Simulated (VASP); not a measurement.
Wanted: the native input for a VASP 6.6.1 run.

```
Task                   : single point
Functional             : PBEsol
Potentials or basis    : VASP PAW PBE potentials, release 64 (Co_sv, C, H)
Cutoff                 : 520 eV
k mesh                 : 12 × 12 × 1
Occupations            : gaussian, width 0.1 eV
Spin                   : collinear spin, ferromagnetic start
Starting moments       : [1.94, 1.89, 1.94, 1.0, 0.0] μB
Dipole correction      : yes
Further INCAR settings : ALGO = Normal; EDIFF = 1e-06; NBANDS = 40; NELMDL = -8
```

The structure of Co3HC lies in POSCAR:

```
Co3HC
1.0
    2.4564188950      0.0000000000      0.0000000000
   -1.2282094475      2.1273211654      0.0000000000
    0.0000000000      0.0000000000     24.0694710891
Co C H
3 1 1
Direct
    0.6666666667      0.3333333333      0.3531444447
    0.3309558415      0.6690441585      0.4326058937
    0.6622794005      0.3377205995      0.5195200161
    0.3283864797     -0.3283864797      0.5675483011
    0.3286583781     -0.3286583781      0.6133704859
```

The input as run:

INCAR

```
SYSTEM = Co3HC
PREC = Accurate
ENCUT = 520
EDIFF = 1E-6
ISMEAR = 0
SIGMA = 0.1
LREAL = .FALSE.
LASPH = .TRUE.
NELM = 200
ALGO = Normal
ISIF = 2
LWAVE = .FALSE.
LCHARG = .FALSE.
ISPIN = 2
MAGMOM = 1.94 1.89 1.94 1 0
LORBIT = 11
LMAXMIX = 4
LDIPOL = .TRUE.
IDIPOL = 3
DIPOL = 0.5 0.5 0.497
GGA = PS
NBANDS = 40
GGA_COMPAT = .FALSE.
NELMDL = -8
```

KPOINTS

```
regular mesh
0
G
  12 12 1
  0 0 0
```

Potentials or basis: VASP PAW PBE potentials, release 64 (Co_sv, C, H).

The run is started by

```bash
$ cat potpaw_PBE.64/Co_sv/POTCAR potpaw_PBE.64/C/POTCAR potpaw_PBE.64/H/POTCAR > POTCAR
$ mpirun -np 1 vasp_std > vasp.out
```

Results of the run:

```yaml
Largest_force: 0.031 eV/Å
Net_moment: 3.80 μB per cell
Site_moments: Co +1.76, +1.66, +0.52; C -0.02; H -0.00 μB
Valence_electrons_inside_the_program's_atomic_spheres: Co 15.04, 15.07, 15.27; C 2.42; H 0.67
```

Caveat: the PAW data sets were made with another functional, which shifts forces and pressure a little.

Run time: 16 min on 1 thread of Intel(R) Xeon(R) Platinum 8488C (Sapphire Rapids), with other jobs on the host, peak memory 0.48 GiB.
